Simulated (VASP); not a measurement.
A run of VASP 6.6.1 is set up as follows.

File INCAR:

```
  PREC = Accurate
  ENCUT = 400
  EDIFF = 1E-6
  ISMEAR = -1
  SIGMA = 0.01
  LREAL = Auto
  LASPH = True
  NELM = 120
  ALGO = Normal
  ISIF = 2
  LWAVE = False
  LCHARG = False
  GGA = PE
  NBANDS = 258
  GGA_COMPAT = False
```

File KPOINTS:

```
Automatic mesh
0
Gamma
  1 1 1
  0.25 0.25 0.25
```

File POSCAR:

```
SiW17S35
1.0
    9.3812494600     -0.0000000900      0.0000000000
   -4.6906246600      8.1244004000      0.0000000000
    0.0000000000      0.0000000000     12.1647637100
W S Si
17 35 1
Direct
    0.1100623514      0.2191378266      0.2493737585
    0.2118244643      0.1057425589      0.7514732886
    0.1101922039      0.5524975941      0.2494984791
    0.2118101096      0.4396065897      0.7477139000
    0.1101508563      0.8858942068      0.2493879022
    0.2242338124      0.7822178050      0.7514095180
    0.4434584960      0.2192491339      0.2496140098
    0.5567725696      0.1052976068      0.7521967276
    0.4434993553      0.5524237860      0.2497736296
    0.4436190653      0.8860279358      0.2494620470
    0.5534043506      0.7831218920      0.7511013703
    0.7766711946      0.2191961970      0.2494045223
    0.8876638119      0.1110792328      0.7515689245
    0.7766569102      0.5524208939      0.2496917034
    0.8902383441      0.4403603323      0.7478862225
    0.7767057018      0.8858379422      0.2492428131
    0.8917496927      0.7806262009      0.7506839368
    0.1068643720      0.2184267123      0.6185517806
    0.2210841754      0.1087851308      0.1187662289
    0.1123142170      0.2211336897      0.8828223298
    0.2208940591      0.1087221004      0.3802833883
    0.1121010929      0.5602675585      0.6182827421
    0.2210800429      0.4420853798      0.1188334655
    0.1103014497      0.5552807558      0.8805801729
    0.2204672969      0.4415643160      0.3801868290
    0.1141428270      0.8952026808      0.6199758713
    0.2208947348      0.7752292290      0.1188057265
    0.1103110750      0.8876190247      0.8828346261
    0.2209913628      0.7755237749      0.3800861886
    0.5539408399      0.1088123215      0.1188446156
    0.4631013630      0.2623070091      0.6728362651
    0.5540003424      0.1087693812      0.3803130860
    0.4381936959      0.5600320757      0.6155529168
    0.5537539674      0.4415270815      0.1190013404
    0.4418035323      0.5417898736      0.8723743520
    0.5538261609      0.4414623260      0.3804846021
    0.4470886738      0.8945920779      0.6184015974
    0.5538575263      0.7747620138      0.1187329623
    0.4420998150      0.8884491159      0.8855282281
    0.5543824215      0.7756775035      0.3801373582
    0.7760761934      0.2187138162      0.6192406579
    0.8872878847      0.1086335685      0.1186033733
    0.7746174808      0.2219338964      0.8820754708
    0.8872933986      0.1084193180      0.3799607616
    0.7854214958      0.5595941379      0.6158768185
    0.8872416426      0.4420193215      0.1187834118
    0.7618784011      0.5400286811      0.8723164752
    0.8874571083      0.4417501617      0.3801550701
    0.7781846576      0.8901793385      0.6207200304
    0.8870381666      0.7748122704      0.1187338959
    0.7772801126      0.8875656204      0.8818359460
    0.8873549603      0.7757007209      0.3800019046
    0.5922672771      0.5223754850      0.7379327765
```

Potentials or basis: VASP PAW PBE potentials, release 64 (W_sv, S, Si).

Command:

```bash
$ cat potpaw_PBE.64/W_sv/POTCAR potpaw_PBE.64/S/POTCAR potpaw_PBE.64/Si/POTCAR > POTCAR
$ mpirun -np 1 vasp_std > vasp.out
```

What does it give for the largest force?

0.292 eV/Å.

Estimate the pressure.

5.9 GPa.

Predict the band gap on the k mesh.

0.52 eV.

Stress tensor (GPa, compression positive):
```
 6.89 -0.15  0.03
-0.15  6.99 -0.09
 0.03 -0.09  3.92
```

Caveat: spin-orbit coupling is left out, which moves the levels of the heavy elements.

Cost: the PBE single point behind this (53 atoms in its input) needed 49 min of wall time on one MPI rank of Intel Xeon 8259CL. The host was shared with other jobs, which can slow a run.
